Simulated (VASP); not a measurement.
# NbP (I4_1md) in VASP: settings compared, part 2 of 2

VASP 6.6.1.

### Step 3. Single point, r2SCAN (16.93 Å³/atom)

This run uses another cell than the first one, of 16.93 Å³/atom.

POSCAR

```
NbP
1.0
   -1.7019211469      1.7019211469      5.8444442442
    1.7019211469     -1.7019211469      5.8444442442
    1.7019211469      1.7019211469     -5.8444442442
Nb P
2 2
Direct
    0.7498223615      0.7498223615      0.0000000000
    0.4998223615      0.9998223615      0.5000000000
    0.3328062135      0.3328062135      0.0000000000
    0.0828062135      0.5828062135      0.5000000000
```

INCAR.step1

```
PREC = Accurate
ENCUT = 520
ISMEAR = -1
SIGMA = 0.02
LREAL = False
LASPH = True
NELM = 60
NBANDS = 26
GGA = PE
ALGO = Normal
EDIFF = 1E-4
LWAVE = True
LCHARG = False
```

INCAR.step2

```
PREC = Accurate
ENCUT = 520
EDIFF = 1E-6
ISMEAR = -1
SIGMA = 0.02
LREAL = False
LASPH = True
NELM = 60
ALGO = Normal
ISIF = 2
LWAVE = False
LCHARG = True
METAGGA = R2SCAN
LMIXTAU = True
LELF = True
LVHAR = True
NBANDS = 26
ISTART = 1
```

KPOINTS

```
Automatic mesh
0
Gamma
  8 8 8
```

Potentials or basis: VASP PAW PBE potentials, release 64 (Nb_sv, P).

On the command line:

```
$ cat potpaw_PBE.64/Nb_sv/POTCAR potpaw_PBE.64/P/POTCAR > POTCAR
$ cp INCAR.step1 INCAR
$ mpirun -np 1 vasp_std > vasp.out
$ cp INCAR.step2 INCAR
$ mpirun -np 1 vasp_std > vasp.out
```

OUTCAR:

```text
PREC = Accurate
   ENCUT = 520
   EDIFF = 1E-6
   ISMEAR = -1
   LREAL = False
   LASPH = True
   NELM = 60
   ISIF = 2
   METAGGA = R2SCAN
   ISTART = 1

 ion  position               nearest neighbor table
   1  0.750  0.750  0.000-   4 2.59   4 2.59   3 2.59   3 2.59   3 2.59   3 2.59
   2  0.500  1.000  0.500-   3 2.59   3 2.59   4 2.59   4 2.59   4 2.59   4 2.59
   3  0.333  0.333  0.000-   2 2.59   2 2.59   1 2.59   1 2.59   1 2.59   1 2.59
   4  0.083  0.583  0.500-   1 2.59   1 2.59   2 2.59   2 2.59   2 2.59   2 2.59

  LATTYP: Found a body centered tetragonal cell.
 ALAT       =     3.4038422938
 C/A-ratio  =     3.4340276310

  Lattice vectors:

 A1 = (  -1.7019211469,   1.7019211469,   5.8444442442)
 A2 = (   1.7019211469,  -1.7019211469,   5.8444442442)
 A3 = (   1.7019211469,   1.7019211469,  -5.8444442442)

Analysis of symmetry for initial positions (statically):
=====================================================================
 Subroutine PRICEL returns:
 Original cell was already a primitive cell.

 Routine SETGRP: Setting up the symmetry group for a
 body centered tetragonal supercell.

 Subroutine GETGRP returns: Found  8 space group operations
 (whereof  4 operations were pure point group operations)
 out of a pool of 16 trial point group operations.

The static configuration has the point symmetry C_2v.
 The point group associated with its full space group is C_4v.

Analysis of symmetry for dynamics (positions and initial velocities):
=====================================================================
 Subroutine PRICEL returns:
 Original cell was already a primitive cell.

 Routine SETGRP: Setting up the symmetry group for a
 body centered tetragonal supercell.

 Subroutine GETGRP returns: Found  8 space group operations
 (whereof  4 operations were pure point group operations)
 out of a pool of 16 trial point group operations.

The dynamic configuration has the point symmetry C_2v.
 The point group associated with its full space group is C_4v.

 Subroutine INISYM returns: Found  8 space group operations
 (whereof  4 operations are pure point group operations),
 and found     1 'primitive' translations

----------------------------------------------------------------------------------------

                                     Primitive cell

  volume of cell :      67.7146

  direct lattice vectors                    reciprocal lattice vectors
    -1.701921147  1.701921147  5.844444244     0.000000000  0.293785644  0.085551334
     1.701921147 -1.701921147  5.844444244     0.293785644  0.000000000  0.085551334
     1.701921147  1.701921147 -5.844444244     0.293785644  0.293785644  0.000000000

  length of vectors
     6.320648677  6.320648677  6.320648677     0.305988619  0.305988619  0.415475642

  position of ions in fractional coordinates (direct lattice)
     0.749822362  0.749822362  0.000000000
     0.499822362  0.999822362  0.500000000
     0.332806213  0.332806213  0.000000000
     0.082806213  0.582806213  0.500000000

  ion indices of the primitive-cell ions
   primitive index   ion index
[... 22 lines left out ...]

  Shift w.r.t. Gamma in fractional coordinates (k-lattice)
     0.000000000  0.000000000  0.000000000

 Subroutine IBZKPT returns following result:
 ===========================================

 Found     59 irreducible k-points:

 Following reciprocal coordinates:
            Coordinates               Weight
  0.000000  0.000000  0.000000      1.000000
  0.125000  0.000000 -0.000000      8.000000
  0.250000  0.000000 -0.000000      8.000000
  0.375000  0.000000 -0.000000      8.000000
  0.500000  0.000000 -0.000000      4.000000
  0.125000  0.125000 -0.000000      8.000000
[... 16 lines left out ...]
  0.250000  0.125000  0.125000     16.000000
  0.375000  0.125000  0.125000      8.000000
 [... further k-points ...]
   k-points           NKPTS =     59   k-points in BZ     NKDIM =     59   number of bands    NBANDS=     26
   number of dos      NEDOS =    301   number of ions     NIONS =      4
   total plane-waves  NPLWV = 110592
   dimension x,y,z NGX =    48 NGY =   48 NGZ =   48
   dimension x,y,z NGXF=    96 NGYF=   96 NGZF=   96
   ions per type =               2   2
   NGX,Y,Z   is equivalent  to a cutoff of  12.62, 12.62, 12.62 a.u.
   NGXF,Y,Z  is equivalent  to a cutoff of  25.25, 25.25, 25.25 a.u.
 SYSTEM =  unknown system
   PREC   = accura    normal or accurate (medium, high low for compatibility)
   ISTART =      1    job   : 0-new  1-cont  2-samecut
   ICHARG =      0    charge: 1-file 2-atom 10-const
   ISPIN  =      1    spin polarized calculation?
   LNONCOLLINEAR =      F non collinear calculations
   LSORBIT =      F    spin-orbit coupling
   LASPH  =      T    aspherical Exc in radial PAW
   ENCUT  =  520.0 eV  38.22 Ry    6.18 a.u.  11.75 11.75 11.75*2*pi/ulx,y,z
   NELM   =     60;   NELMIN=  2; NELMDL=  0     # of ELM steps
   EDIFF  = 0.1E-05   stopping-criterion for ELM
   LREAL  =      F    real-space projection
   EDIFFG = 0.1E-04   stopping-criterion for IOM
   NSW    =      0    number of steps for IOM
   IBRION =     -1    ionic relax: 0-MD 1-quasi-New 2-CG
   NFREE  =      0    steps in history (QN), initial steepest desc. (CG)
   ISIF   =      2    stress and relaxation
   ISYM   =      2    0-nonsym 1-usesym 2-fastsym
   POTIM  = 0.5000    time-step for ionic-motion
   TEBEG  =    0.0;   TEEND  =   0.0 temperature during run
   PSTRESS=    0.0 pullay stress
   NELECT =      36.0000    total number of electrons
   NUPDOWN=      -1.0000    fix difference up-down
   EMIN   =  10.00;   EMAX   =-10.00  energy-range for DOS
   EFERMI =   0.00;   METHOD = LEGACY
   ISMEAR =    -1;   SIGMA  =   0.02  broadening in eV -4-tet -1-fermi 0-gaus
   EFERMI_NEDOS =   21; number of points for ismear=-14 and -15
   IALGO  =     38    algorithm
   IMIX   =      4    mixing-type and parameters
     AMIX     =   0.40;   BMIX     =  1.00
     AMIX_MAG =   1.60;   BMIX_MAG =  1.00
  volume/ion in A,a.u.               =      16.93       114.24
  Fermi-wavevector in a.u.,A,eV,Ry     =   1.326218  2.506189 23.930670  1.758855
  Thomas-Fermi vector in A             =   2.455621
   LORBIT       =      0    0 simple, 1 ext, 2 COOP (PROOUT), +10 PAW based schemes
   METAGGA = R2SCAN    functional components
   LHFCALC =     F    Hartree Fock is set to
   AEXX    =    0.0000 exact exchange contribution
   IVDW    =     0    specifies the selected vdW correction
   LEPSILON=     F    determine dielectric tensor
   LRPA    =     F    only Hartree local field effects (RPA)
 non-spin polarized calculation
  energy-cutoff  :      520.00
  volume of cell :       67.71
 maximum number of plane-waves:      1838
   NGX = 23   NGY = 23   NGZ = 23

 number of electron      36.0000000 magnetization

 Free energy of the ion-electron system (eV)
  ---------------------------------------------------
  ext. energy  EPLUGINS =         0.00000000
  ---------------------------------------------------
  free energy    TOTEN  =       -71.91102628 eV

  energy without entropy =      -71.90976632  energy(sigma->0) =      -71.91039630

 E-fermi :   9.9607     XC(G=0): -12.5614

 val. band max:        9.9332680058   @ k =  -0.2500   0.2500   0.2500
 cond. band min:       9.9729423355   @ k =  -0.2500   0.5000   0.2500
 fundamental gap:      0.0396743297
 Fermi energy:         9.9606762339

 k-point     1 :       0.0000    0.0000    0.0000
  band No.  band energies     occupation
      1     -47.0413      2.00000
      2     -47.0094      2.00000
      3     -22.5359      2.00000
      4     -22.3746      2.00000
      5     -22.3746      2.00000
      6     -22.2408      2.00000
[... 685 lines left out ...]
     25      14.5722      0.00000
     26      15.8408      0.00000

 [... further k-points ...]

------------------------ aborting loop because EDIFF is reached ----------------------------------------

  FORCE on cell =-STRESS in cart. coord.  units (eV):
  Direction    XX          YY          ZZ          XY          YZ          ZX
  --------------------------------------------------------------------------------------
  -------------------------------------------------------------------------------------
  Total       -4.6292998     -4.6292998     -3.9663293      0.0000000      0.0000000      0.0000000
  in kB     -109.5327035   -109.5327035    -93.8463244      0.0000000      0.0000000      0.0000000
  external PRESSURE =    -104.3039105 kB  Pullay stress =       0.0000000 kB

 VOLUME and BASIS-vectors are now :
 -----------------------------------------------------------------------------
  energy-cutoff  :      520.00
  volume of cell :       67.71
      direct lattice vectors                 reciprocal lattice vectors
    -1.701921147  1.701921147  5.844444244     0.000000000  0.293785644  0.085551334
     1.701921147 -1.701921147  5.844444244     0.293785644  0.000000000  0.085551334
     1.701921147  1.701921147 -5.844444244     0.293785644  0.293785644  0.000000000

 POSITION                                       TOTAL-FORCE (eV/Angst)
 -----------------------------------------------------------------------------------
      0.00000      0.00000      8.76459         0.000000     -0.000000     -0.009409
      1.70192      0.00000      5.84237        -0.000000      0.000000     -0.009409
      0.00000      0.00000      3.89013        -0.000000     -0.000000      0.009409
      1.70192      0.00000      0.96791         0.000000      0.000000      0.009409
 -----------------------------------------------------------------------------------
    total drift:                                0.000000      0.000000      0.000319

  FREE ENERGIE OF THE ION-ELECTRON SYSTEM (eV)
  ---------------------------------------------------
  free  energy   TOTEN  =       -71.9110262758 eV

  energy  without entropy=      -71.9097663177  energy(sigma->0) =      -71.91039630
```

Wall time 6.6 min (1 thread of Intel Xeon 6975P-C (Granite Rapids), shared host); peak memory 0.4 GiB.

Results:

```yaml
Free_energy: -71.9110 eV
Pressure: -10.4 GPa
Largest_force: 0.009 eV/Å
Band_gap_on_the_k_mesh: zero (bands 18 and 19 overlap by 0.04 eV)
```

Forces in eV/Å, atoms in the order of the input:
```
Nb   0.000  0.000 -0.009
Nb   0.000  0.000 -0.009
P    0.000  0.000  0.009
P    0.000  0.000  0.009
```

Stress tensor (GPa, compression positive):
```
-10.95   0.00   0.00
  0.00 -10.95   0.00
  0.00   0.00  -9.38
```

Caveat: the cell stands under tension; the PAW data sets were made with another functional, which shifts forces and pressure a little.

### Step 4. Single point, PBE

This run uses another cell than the first one, of 15.97 Å³/atom.

INCAR

```
PREC = Accurate ; ENCUT = 520
EDIFF = 1E-6 ; ISMEAR = -1
SIGMA = 0.02 ; LREAL = F
LASPH = T ; NELM = 60
ALGO = Normal ; ISIF = 2
LWAVE = F ; LCHARG = F
GGA = PE ; NBANDS = 26
```

KPOINTS

```
Automatic mesh
0
Gamma
  10 10 10
```

POSCAR

```
NbP
1.0
   -1.6691837426      1.6691837426      5.7320230931
    1.6691837426     -1.6691837426      5.7320230931
    1.6691837426      1.6691837426     -5.7320230931
Nb P
2 2
Direct
    0.7498223615      0.7498223615      0.0000000000
    0.4998223615      0.9998223615      0.5000000000
    0.3328062135      0.3328062135      0.0000000000
    0.0828062135      0.5828062135      0.5000000000
```

On the command line:

```
$ cat potpaw_PBE.64/Nb_sv/POTCAR potpaw_PBE.64/P/POTCAR > POTCAR
$ mpirun -np 1 vasp_std > vasp.out
```

It took 3 min on 1 thread of Intel Xeon 6975P-C (Granite Rapids), shared host; peak memory 0.4 GiB.

It converged, with:

```yaml
Free_energy: -35.3131 eV
Pressure: 0.1 GPa
Largest_force: 0.016 eV/Å
Band_gap_on_the_k_mesh: zero (bands 18 and 19 overlap by 0.16 eV)
```

Forces on the atoms (eV/Å):
```
Nb   0.000  0.000  0.016
Nb   0.000  0.000  0.016
P    0.000  0.000 -0.016
P    0.000  0.000 -0.016
```

Stress tensor (GPa, compression positive):
```
 0.35  0.00  0.00
 0.00  0.35  0.00
 0.00  0.00 -0.29
```

Levels at points of the mesh, in eV from the Fermi level:
```
           k point  band 16  band 17  band 18  band 19  band 20  band 21
(0.00, 0.00, 0.00)    -1.74    -1.36    -1.36     0.85     1.62     2.66
(0.50, 0.00, 0.00)    -1.89    -1.53    -0.14     0.08     1.31     2.45
(0.50, 0.50, 0.00)    -2.87    -0.43    -0.43     3.00     3.00     3.09
(0.50, 0.50, 0.50)    -2.69    -0.51    -0.51     1.21     1.21     2.32
```

### Step 5. The runs side by side

| level | cell | k mesh | gap on the mesh (eV) | pressure (GPa) | largest force (eV/Å) |
| --- | --- | --- | --- | --- | --- |
| r2SCAN | a = 6.260 Å, angles 148.8, 148.8, 44.8°, 4 atoms | 8 × 8 × 8 | none | -5.8 | - |
| r2SCAN | a = 6.321 Å, angles 148.8, 148.8, 44.8°, 4 atoms | 8 × 8 × 8 | none | -10.4 | 0.01 |
| PBE | a = 6.199 Å, angles 148.8, 148.8, 44.8°, 4 atoms | 10 × 10 × 10 | none | 0.1 | 0.02 |

Alike in all rows: task single point; potentials or basis VASP PAW PBE potentials, release 64 (Nb_sv, P); no spin polarisation; cutoff (eV) 520; smearing fermi-dirac 0.02 eV.

Caveats: the cell stands under tension (at least some runs); the PAW data sets were made with another functional, which shifts forces and pressure a little (at least some runs).

Absolute energies hang on the potentials; compare differences alone.

The gap in the log of VASP goes by the Fermi energy; the results here count the filled bands.